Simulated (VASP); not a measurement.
# AcAs (F-43m) in VASP: further runs

The runs below take AcAs through single point, with PBE.

Everything below comes from runs of VASP 6.6.1. Logs are shortened: lines on timing, memory, paths and dates and some standing lists are left out, and cuts for length are marked.

### Step 1. The cell of the first run

It takes space group F-43m (No. 216, cubic). Conventional cell: a = 7.098 Å, b = 7.098 Å, c = 7.098 Å, α = 90.00°, β = 90.00°, γ = 90.00°. Within 4.0 Å of Ac (site symmetry -43m) lie 4 As at 3.07 Å. Within 4.0 Å of As (site symmetry -43m) lie 4 Ac at 3.07 Å.

### Step 2. Single point, PBE (44.71 Å³/atom)

INCAR

```
SYSTEM = AcAs
PREC = Accurate
ENCUT = 500
EDIFF = 1E-6
ISMEAR = 0
SIGMA = 0.05
LREAL = .FALSE.
LASPH = .TRUE.
NELM = 200
ALGO = Normal
ISIF = 2
LWAVE = .FALSE.
LCHARG = .FALSE.
GGA = PE
NBANDS = 15
GGA_COMPAT = .FALSE.
LMAXMIX = 6
```

KPOINTS

```
regular mesh
0
G
  6 6 6
  0 0 0
```

POSCAR

```
AcAs
1.0
    0.0000000000      3.5491941629      3.5491941629
    3.5491941629      0.0000000000      3.5491941629
    3.5491941629      3.5491941629      0.0000000000
Ac As
1 1
Direct
    0.0000000000      0.0000000000      0.0000000000
    0.2500000000      0.2500000000      0.2500000000
```

Potentials or basis: VASP PAW PBE potentials, release 64 (Ac, As).

The run is started by

```bash
$ cat potpaw_PBE.64/Ac/POTCAR potpaw_PBE.64/As/POTCAR > POTCAR
$ mpirun -np 1 vasp_std > vasp.out
```

OUTCAR:

```text
SYSTEM = AcAs
   PREC = Accurate
   ENCUT = 500
   EDIFF = 1E-6
   ISMEAR = 0
   LREAL = .FALSE.
   LASPH = .TRUE.
   NELM = 200
   ISIF = 2
   GGA = PE

 ion  position               nearest neighbor table
   1  0.000  0.000  0.000-   2 3.07   2 3.07   2 3.07   2 3.07
   2  0.250  0.250  0.250-   1 3.07   1 3.07   1 3.07   1 3.07

  LATTYP: Found a face centered cubic cell.
 ALAT       =     7.0983883258

  Lattice vectors:

 A1 = (   0.0000000000,   3.5491941629,   3.5491941629)
 A2 = (   3.5491941629,   0.0000000000,   3.5491941629)
 A3 = (   3.5491941629,   3.5491941629,   0.0000000000)

Analysis of symmetry for initial positions (statically):
=====================================================================
 Subroutine PRICEL returns:
 Original cell was already a primitive cell.

 Routine SETGRP: Setting up the symmetry group for a
 face centered cubic supercell.

 Subroutine GETGRP returns: Found 24 space group operations
 (whereof 24 operations were pure point group operations)
 out of a pool of 48 trial point group operations.

The static configuration has the point symmetry T_d .

Analysis of symmetry for dynamics (positions and initial velocities):
=====================================================================
 Subroutine PRICEL returns:
 Original cell was already a primitive cell.

 Routine SETGRP: Setting up the symmetry group for a
 face centered cubic supercell.

 Subroutine GETGRP returns: Found 24 space group operations
 (whereof 24 operations were pure point group operations)
 out of a pool of 48 trial point group operations.

The dynamic configuration has the point symmetry T_d .

 Subroutine INISYM returns: Found 24 space group operations
 (whereof 24 operations are pure point group operations),
 and found     1 'primitive' translations

----------------------------------------------------------------------------------------

                                     Primitive cell

  volume of cell :      89.4168

  direct lattice vectors                    reciprocal lattice vectors
     0.000000000  3.549194163  3.549194163    -0.140877049  0.140877049  0.140877049
     3.549194163  0.000000000  3.549194163     0.140877049 -0.140877049  0.140877049
     3.549194163  3.549194163  0.000000000     0.140877049  0.140877049 -0.140877049

  length of vectors
     5.019318521  5.019318521  5.019318521     0.244006206  0.244006206  0.244006206

  position of ions in fractional coordinates (direct lattice)
     0.000000000  0.000000000  0.000000000
     0.250000000  0.250000000  0.250000000

  ion indices of the primitive-cell ions
   primitive index   ion index
[... 73 lines left out ...]
   POTIM  = 0.5000    time-step for ionic-motion
   TEBEG  =    0.0;   TEEND  =   0.0 temperature during run
   PSTRESS=    0.0 pullay stress
   NELECT =      16.0000    total number of electrons
   NUPDOWN=      -1.0000    fix difference up-down
   EMIN   =  10.00;   EMAX   =-10.00  energy-range for DOS
[... 5 lines left out ...]
     AMIX     =   0.40;   BMIX     =  1.00
     AMIX_MAG =   1.60;   BMIX_MAG =  1.00
  volume/ion in A,a.u.               =      44.71       301.71
  Fermi-wavevector in a.u.,A,eV,Ry     =   0.922518  1.743307 11.579107  0.851040
  Thomas-Fermi vector in A             =   2.048054
   LORBIT       =      0    0 simple, 1 ext, 2 COOP (PROOUT), +10 PAW based schemes
   GGA     = PE    functional components
   LHFCALC =     F    Hartree Fock is set to
   AEXX    =    0.0000 exact exchange contribution
   IVDW    =     0    specifies the selected vdW correction
   LEPSILON=     F    determine dielectric tensor
   LRPA    =     F    only Hartree local field effects (RPA)
 non-spin polarized calculation
 Gauss-broadening in eV      SIGMA  =   0.05
  energy-cutoff  :      500.00
  volume of cell :       89.42
 maximum number of plane-waves:      2285
 NGX is ok and might be reduce to    40
   NGX = 19   NGY = 19   NGZ = 19

 number of electron      16.0000000 magnetization

 Free energy of the ion-electron system (eV)
  ---------------------------------------------------
  ext. energy  EPLUGINS =         0.00000000
  ---------------------------------------------------
  free energy    TOTEN  =       -10.79494177 eV

  energy without entropy =      -10.79494177  energy(sigma->0) =      -10.79494177

 E-fermi :   2.6903     XC(G=0):  -7.9396

 val. band max:        2.4575230980   @ k =  -0.3333   0.5000   0.1667
 cond. band min:       3.5455755545   @ k =   0.0000   0.0000   0.0000
 fundamental gap:      1.0880524566
 Fermi energy:         2.6902850818

 k-point     1 :       0.0000    0.0000    0.0000
  band No.  band energies     occupation
      1     -32.2927      2.00000
      2     -11.9800      2.00000
      3     -11.9800      2.00000
      4     -11.9800      2.00000
      5      -6.5887      2.00000
      6       1.3653      2.00000
      7       1.3653      2.00000
      8       1.3653      2.00000
      9       3.5456      0.00000
     10       5.6302      0.00000
     11       5.6302      0.00000
     12       7.1219      0.00000
     13       7.1219      0.00000
     14       7.1219      0.00000
[... 257 lines left out ...]
      2     -12.2679      2.00000
      3     -12.0882      2.00000
      4     -12.0612      2.00000
      5      -5.8402      2.00000
      6       0.8743      2.00000
      7       1.8409      2.00000
      8       2.4575      2.00000
      9       3.9603      0.00000
     10       5.3534      0.00000
     11       6.4409      0.00000
     12       6.6870      0.00000
     13       7.8118      0.00000
     14       7.8879      0.00000
     15       8.0505      0.00000

------------------------ aborting loop because EDIFF is reached ----------------------------------------

  FORCE on cell =-STRESS in cart. coord.  units (eV):
  Direction    XX          YY          ZZ          XY          YZ          ZX
  --------------------------------------------------------------------------------------
  -------------------------------------------------------------------------------------
  Total       -0.3973044     -0.3973044     -0.3973044     -0.0000000     -0.0000000      0.0000000
  in kB       -7.1189297     -7.1189297     -7.1189297     -0.0000000     -0.0000000      0.0000000
  external PRESSURE =      -7.1189297 kB  Pullay stress =       0.0000000 kB

 VOLUME and BASIS-vectors are now :
 -----------------------------------------------------------------------------
  energy-cutoff  :      500.00
  volume of cell :       89.42
      direct lattice vectors                 reciprocal lattice vectors
     0.000000000  3.549194163  3.549194163    -0.140877049  0.140877049  0.140877049
     3.549194163  0.000000000  3.549194163     0.140877049 -0.140877049  0.140877049
     3.549194163  3.549194163  0.000000000     0.140877049  0.140877049 -0.140877049

 POSITION                                       TOTAL-FORCE (eV/Angst)
 -----------------------------------------------------------------------------------
      0.00000      0.00000      0.00000         0.000000      0.000000      0.000000
      1.77460      1.77460      1.77460        -0.000000     -0.000000     -0.000000
 -----------------------------------------------------------------------------------
    total drift:                               -0.000000     -0.000000     -0.000000

  FREE ENERGIE OF THE ION-ELECTRON SYSTEM (eV)
  ---------------------------------------------------
  free  energy   TOTEN  =       -10.7949417717 eV

  energy  without entropy=      -10.7949417717  energy(sigma->0) =      -10.79494177
```

stdout:

```text
POSCAR found type information on POSCAR AcAs
 POSCAR found :  2 types and       2 ions
 scaLAPACK will be used
 LDA part: xc-table for (Slater+PW92), standard interpolation
 POSCAR, INCAR and KPOINTS ok, starting setup
 FFT: planning ... GRIDC
 FFT: planning ... GRID_SOFT
 FFT: planning ... GRID
 WAVECAR not read
 entering main loop
```

It took 47 s on 1 thread of AMD EPYC 7R43 (Zen 3), shared host; peak memory 0.21 GiB.

Results:

| Property | Result |
| --- | --- |
| Free energy | -10.7949 eV |
| Pressure | -0.7 GPa |
| Band gap on the k mesh | 1.09 eV (least direct gap 1.50 eV) |

Caveat: spin-orbit coupling is left out, which moves the levels of the heavy elements.

### Step 3. Single point, PBE (41.44 Å³/atom)

This run uses another cell than the first one, of 41.44 Å³/atom.

INCAR

```
PREC = Accurate ; ENCUT = 500
EDIFF = 1E-6 ; ISMEAR = 0
SIGMA = 0.05 ; LREAL = F
LASPH = T ; NELM = 200
ALGO = Normal ; ISIF = 2
LWAVE = F ; LCHARG = F
GGA = PE ; NBANDS = 15
GGA_COMPAT = F ; LMAXMIX = 6
```

KPOINTS

```
regular mesh
0
Gamma
  8 8 8
```

POSCAR

```
AcAs
1.0
    0.0000000000      3.4604742831      3.4604742831
    3.4604742831      0.0000000000      3.4604742831
    3.4604742831      3.4604742831      0.0000000000
Ac As
1 1
Direct
    0.0000000000      0.0000000000      0.0000000000
    0.2500000000      0.2500000000      0.2500000000
```

Potentials or basis: VASP PAW PBE potentials, release 64 (Ac, As).

The run is started by

```bash
$ cat potpaw_PBE.64/Ac/POTCAR potpaw_PBE.64/As/POTCAR > POTCAR
$ mpirun -np 1 vasp_std > vasp.out
```

OUTCAR:

```text
PREC = Accurate
   ENCUT = 500
   EDIFF = 1E-6
   ISMEAR = 0
   LREAL = F
   LASPH = T
   NELM = 200
   ISIF = 2
   GGA = PE

 ion  position               nearest neighbor table
   1  0.000  0.000  0.000-   2 3.00   2 3.00   2 3.00   2 3.00
   2  0.250  0.250  0.250-   1 3.00   1 3.00   1 3.00   1 3.00

  LATTYP: Found a face centered cubic cell.
 ALAT       =     6.9209485662

  Lattice vectors:

 A1 = (   0.0000000000,   3.4604742831,   3.4604742831)
 A2 = (   3.4604742831,   0.0000000000,   3.4604742831)
 A3 = (   3.4604742831,   3.4604742831,   0.0000000000)

Analysis of symmetry for initial positions (statically):
=====================================================================
 Subroutine PRICEL returns:
 Original cell was already a primitive cell.

 Routine SETGRP: Setting up the symmetry group for a
 face centered cubic supercell.

 Subroutine GETGRP returns: Found 24 space group operations
 (whereof 24 operations were pure point group operations)
 out of a pool of 48 trial point group operations.

The static configuration has the point symmetry T_d .

Analysis of symmetry for dynamics (positions and initial velocities):
[... 177 lines left out ...]
     10       6.1933      0.00000
     11       6.1933      0.00000
     12       7.6879      0.00000
     13       7.6879      0.00000
     14       7.6879      0.00000
[... 401 lines left out ...]
      2     -11.7119      2.00000
      3     -11.4498      2.00000
      4     -11.3912      2.00000
      5      -5.4698      2.00000
      6       1.5730      2.00000
      7       1.9460      2.00000
      8       2.4511      2.00000
      9       4.9599      0.00000
     10       6.0628      0.00000
     11       6.5704      0.00000
     12       7.3966      0.00000
     13       7.9957      0.00000
     14       8.4199      0.00000
     15       8.8580      0.00000

 [... further k-points ...]

------------------------ aborting loop because EDIFF is reached ----------------------------------------

  FORCE on cell =-STRESS in cart. coord.  units (eV):
  Direction    XX          YY          ZZ          XY          YZ          ZX
  --------------------------------------------------------------------------------------
  -------------------------------------------------------------------------------------
  Total        1.2503205      1.2503205      1.2503205      0.0000000      0.0000000      0.0000000
  in kB       24.1710252     24.1710252     24.1710252      0.0000000      0.0000000      0.0000000
  external PRESSURE =      24.1710252 kB  Pullay stress =       0.0000000 kB

 VOLUME and BASIS-vectors are now :
 -----------------------------------------------------------------------------
  energy-cutoff  :      500.00
  volume of cell :       82.88
      direct lattice vectors                 reciprocal lattice vectors
     0.000000000  3.460474283  3.460474283    -0.144488865  0.144488865  0.144488865
     3.460474283  0.000000000  3.460474283     0.144488865 -0.144488865  0.144488865
     3.460474283  3.460474283  0.000000000     0.144488865  0.144488865 -0.144488865

 POSITION                                       TOTAL-FORCE (eV/Angst)
 -----------------------------------------------------------------------------------
      0.00000      0.00000      0.00000         0.000000     -0.000000      0.000000
      1.73024      1.73024      1.73024        -0.000000      0.000000     -0.000000
 -----------------------------------------------------------------------------------
    total drift:                               -0.000000     -0.000000     -0.000000

  FREE ENERGIE OF THE ION-ELECTRON SYSTEM (eV)
  ---------------------------------------------------
  free  energy   TOTEN  =       -10.7635521347 eV

  energy  without entropy=      -10.7635521347  energy(sigma->0) =      -10.76355213
```

OSZICAR:

```text
N       E                     dE             d eps       ncg     rms          rms(c)
DAV:   1     0.120532287434E+03    0.12053E+03   -0.56337E+03   870   0.872E+02
DAV:   2     0.213249419871E+01   -0.11840E+03   -0.11180E+03   948   0.208E+02
DAV:   3    -0.109027732194E+02   -0.13035E+02   -0.12794E+02  1372   0.733E+01
DAV:   4    -0.116691610211E+02   -0.76639E+00   -0.76441E+00  1542   0.186E+01
DAV:   5    -0.116906308194E+02   -0.21470E-01   -0.21466E-01  1359   0.221E+00    0.140E+01
DAV:   6    -0.108191210378E+02    0.87151E+00   -0.16141E+00  1185   0.509E+00    0.867E+00
DAV:   7    -0.107705380660E+02    0.48583E-01   -0.89239E-01  1466   0.433E+00    0.268E+00
DAV:   8    -0.107647822869E+02    0.57558E-02   -0.18192E-01  1241   0.191E+00    0.374E-01
DAV:   9    -0.107623586129E+02    0.24237E-02   -0.20122E-02  1255   0.816E-01    0.183E-01
DAV:  10    -0.107634222534E+02   -0.10636E-02   -0.33529E-03  1329   0.263E-01    0.169E-01
DAV:  11    -0.107635269270E+02   -0.10467E-03   -0.62847E-04  1258   0.139E-01    0.230E-02
DAV:  12    -0.107635496413E+02   -0.22714E-04   -0.82388E-05  1301   0.554E-02    0.349E-02
DAV:  13    -0.107635528464E+02   -0.32051E-05   -0.12395E-05  1415   0.215E-02    0.456E-03
DAV:  14    -0.107635521347E+02    0.71172E-06   -0.10398E-06  1044   0.702E-03
   1 F= -.10763552E+02 E0= -.10763552E+02  d E =-.118470E-16
```

Wall time 61 s (1 thread of Intel Xeon 8259CL, shared host); peak memory 0.23 GiB.

What came out:

| Property | Result |
| --- | --- |
| Free energy | -10.7636 eV |
| Pressure | 2.4 GPa |
| Band gap on the k mesh | 1.12 eV (least direct gap 1.43 eV) |

Levels at points of the mesh, in eV from the valence-band top:
| k point | band 5 | band 6 | band 7 | band 8 | band 9 | band 10 | band 11 | band 12 |
| --- | --- | --- | --- | --- | --- | --- | --- | --- |
| (0.00, 0.00, 0.00) | -9.25 | -1.27 | -1.27 | -1.27 | 1.12 | 3.24 | 3.24 | 4.73 |
| (0.50, 0.00, 0.00) | -8.56 | -1.33 | -0.87 | -0.87 | 2.94 | 3.36 | 3.57 | 3.57 |
| (0.50, 0.50, 0.00) | -8.31 | -2.17 | -0.01 | -0.01 | 1.51 | 3.04 | 4.39 | 4.39 |

Caveat: spin-orbit coupling is left out, which moves the levels of the heavy elements. A k mesh can miss the band edges.

### Step 4. Single point, PBE (42.10 Å³/atom)

This run uses another cell than the first one, of 42.10 Å³/atom.

INCAR is that of step 3.

KPOINTS is that of step 3.

POSCAR

```
AcAs
1.0
    0.0000000000      3.4786876411      3.4786876411
    3.4786876411      0.0000000000      3.4786876411
    3.4786876411      3.4786876411      0.0000000000
Ac As
1 1
Direct
    0.0000000000      0.0000000000      0.0000000000
    0.2500000000      0.2500000000      0.2500000000
```

The run is started by

```bash
$ cat potpaw_PBE.64/Ac/POTCAR potpaw_PBE.64/As/POTCAR > POTCAR
$ mpirun -np 1 vasp_std > vasp.out
```

It took 57 s on 1 thread of Intel Xeon 8259CL, shared host; peak memory 0.23 GiB.

It converged, with:

| Property | Result |
| --- | --- |
| Free energy | -10.7805 eV |
| Pressure | 1.7 GPa |
| Band gap on the k mesh | 1.12 eV (least direct gap 1.44 eV) |

Levels at points of the mesh, in eV from the valence-band top:
| k point | band 4 | band 5 | band 6 | band 7 | band 8 | band 9 | band 10 | band 11 | band 12 | band 13 |
| --- | --- | --- | --- | --- | --- | --- | --- | --- | --- | --- |
| (0.00, 0.00, 0.00) | -14.31 | -9.20 | -1.23 | -1.23 | -1.23 | 1.12 | 3.23 | 3.23 | 4.72 | 4.72 |
| (0.50, 0.00, 0.00) | -14.35 | -8.55 | -1.32 | -0.84 | -0.84 | 2.93 | 3.35 | 3.55 | 3.55 | 4.44 |
| (0.50, 0.50, 0.00) | -14.41 | -8.31 | -2.12 | -0.01 | -0.01 | 1.52 | 3.02 | 4.36 | 4.36 | 4.57 |

Caveat: spin-orbit coupling is left out, which moves the levels of the heavy elements. A k mesh can miss the band edges.

### Step 5. Single point, PBE (42.97 Å³/atom)

This run uses another cell than the first one, of 42.97 Å³/atom.

INCAR

```
SYSTEM = AcAs
PREC = Accurate ; ENCUT = 500
EDIFF = 1E-6 ; ISMEAR = 0
SIGMA = 0.05 ; LREAL = .FALSE.
LASPH = .TRUE. ; NELM = 200
ALGO = Normal ; ISIF = 2
LWAVE = .FALSE. ; LCHARG = .FALSE.
GGA = PE ; NBANDS = 15
GGA_COMPAT = .FALSE. ; LMAXMIX = 6
```

KPOINTS

```
Automatic mesh
0
G
  8 8 8
  0 0 0
```

POSCAR

```
AcAs
1.0
    0.0000000000      3.5026793485      3.5026793485
    3.5026793485      0.0000000000      3.5026793485
    3.5026793485      3.5026793485      0.0000000000
Ac As
1 1
Direct
    0.0000000000      0.0000000000      0.0000000000
    0.2500000000      0.2500000000      0.2500000000
```

The run is started by

```bash
$ cat potpaw_PBE.64/Ac/POTCAR potpaw_PBE.64/As/POTCAR > POTCAR
$ mpirun -np 1 vasp_std > vasp.out
```

Wall time 77 s (1 thread of Intel Xeon 8259CL, shared host); peak memory 0.24 GiB.

Results (log left out):

```yaml
Free_energy: -10.7942 eV
Pressure: 0.8 GPa
Band_gap_on_the_k_mesh: 1.11 eV (least direct gap 1.46 eV)
```

Levels at points of the mesh, in eV from the valence-band top:
| k point | band 5 | band 6 | band 7 | band 8 | band 9 | band 10 | band 11 | band 12 |
| --- | --- | --- | --- | --- | --- | --- | --- | --- |
| (0.00, 0.00, 0.00) | -9.15 | -1.18 | -1.18 | -1.18 | 1.11 | 3.21 | 3.21 | 4.70 |
| (0.50, 0.00, 0.00) | -8.53 | -1.31 | -0.81 | -0.81 | 2.92 | 3.34 | 3.52 | 3.52 |
| (0.50, 0.50, 0.00) | -8.31 | -2.06 | -0.01 | -0.01 | 1.53 | 2.99 | 4.32 | 4.32 |

Caveat: spin-orbit coupling is left out, which moves the levels of the heavy elements. A k mesh can miss the band edges.

### Step 6. Overview

| cell | k mesh | gap on the mesh (eV) | pressure (GPa) |
| --- | --- | --- | --- |
| a = 5.019 Å, angles 60.0°, 2 atoms | 6 × 6 × 6 | 1.09 | -0.7 |
| a = 4.894 Å, angles 60.0°, 2 atoms | 8 × 8 × 8 | 1.12 | 2.4 |
| a = 4.920 Å, angles 60.0°, 2 atoms | 8 × 8 × 8 | 1.12 | 1.7 |
| a = 4.954 Å, angles 60.0°, 2 atoms | 8 × 8 × 8 | 1.11 | 0.8 |

Alike in all rows: task single point; level PBE; potentials or basis VASP PAW PBE potentials, release 64 (Ac, As); no spin polarisation; cutoff (eV) 500; smearing gaussian 0.05 eV.

Caveats: spin-orbit coupling is left out, which moves the levels of the heavy elements.

Total energies depend on the potentials used, so only differences within one code and one set of settings carry meaning.
